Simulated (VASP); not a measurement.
Crystal: ZrN.

```
CELL_PARAMETERS angstrom
0.00000 2.34256 2.34256
2.34256 0.00000 2.34256
2.34256 2.34256 0.00000
ATOMIC_POSITIONS crystal
Zr 0.00000 0.00000 0.00000
N 0.50000 0.50000 0.50000
```

Base run:

| Item | Value |
| --- | --- |
| Program | VASP 6.6.1 |
| Functional | PBE |
| Potentials or basis | VASP PAW PBE potentials, release 64 (Zr_sv, N) |
| Cutoff | 600 eV |
| k mesh | 18 × 18 × 18 |
| Occupations | gaussian, width 0.15 eV |
| Spin | collinear spin |
| Starting moments | [0.2, 0.0] μB |
| Fixed moment | 0.2 μB |

Its results: pressure -12.5 GPa; site moments Zr +0.12; N +0.02 μB.

Problem. The run is repeated on the same cell with these changes: fixed moment from 0.2 μB to 0.4 μB; moments at the start from [0.2, 0.0] to [0.4, 0.0]. What comes out?

Solution. Pressure -11.9 GPa; site moments Zr +0.23; N +0.03 μB.

Caveats: the cell stands under tension; the total moment is fixed, so each spin has its own Fermi level and the state may be an excited one.

Run times: of two timed runs behind this (PBE single point; inputs of 2 atoms), the shorter took 4.4 min of wall time and the longer 6.3 min, on one MPI rank of virtual AMD Turin. Launch command: `mpirun -np 1 vasp_std > vasp.out`. The hosts were shared, so the times are rough.
